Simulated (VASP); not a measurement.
Runs of VASP 6.6.1 on PbS (Galena). The structure is cubic, space group Fm-3m (No. 225). Conventional cell: a = 5.941 Å, b = 5.941 Å, c = 5.941 Å, α = 90.00°, β = 90.00°, γ = 90.00°. Pb (site symmetry m-3m) has 6 S at 2.97 Å within 3.9 Å. S (site symmetry m-3m) has 6 Pb at 2.97 Å within 3.9 Å. 

```tsv
task	level	potentials or basis	k mesh	cutoff (eV)	GW scheme	GW iterations	cutoff of the response function	frequency points	empty bands	gap on the mesh (eV)	pressure (GPa)
single point	PBEsol	VASP PAW PBE potentials, release 64 (Pb_d, S)	4 × 4 × 4	500	-	-	-	-	-	(b)	-1.1
single point	PBE	VASP PAW PBE potentials, release 64 (Pb_d, S)	4 × 4 × 4	500	-	-	-	-	-	0.38	1.9
single point	PBE	VASP PAW PBE potentials, release 64 (Pb_d, S)	8 × 8 × 8	500	-	-	-	-	-	0.38	1.8
single point	PBE	VASP PAW PBE potentials, release 64 (Pb_d, S)	6 × 6 × 6	500	-	-	-	-	-	0.38	1.8
single point	r2SCAN	VASP PAW PBE potentials, release 64 (Pb_d, S)	4 × 4 × 4	550	-	-	-	-	-	0.64	(a)
```

Alike in all rows: no spin polarisation; cell a = 4.201 Å, angles 60.0°, 2 atoms; smearing gaussian 0.01 eV.

Estimate the missing entries.

(a) 1.1; (b) 0.27.

Caveats: some runs use coarse meshes; spin-orbit coupling is left out, which moves the levels of the heavy elements; the PAW data sets were made with another functional, which shifts forces and pressure a little (some runs).

A k mesh can miss the band edges, and the runs leave out spin-orbit coupling on Pb.

Wall times with 2 atoms in the input: PBEsol single point, 13 s; PBE single point (3 runs), 15 to 26 s each; r2SCAN single point, 59 s. They ran on one MPI rank of Intel Xeon 8259CL. Launch command: `mpirun -np 1 vasp_std > vasp.out`. Each time covers all that its run computed. The hosts were shared with other jobs.
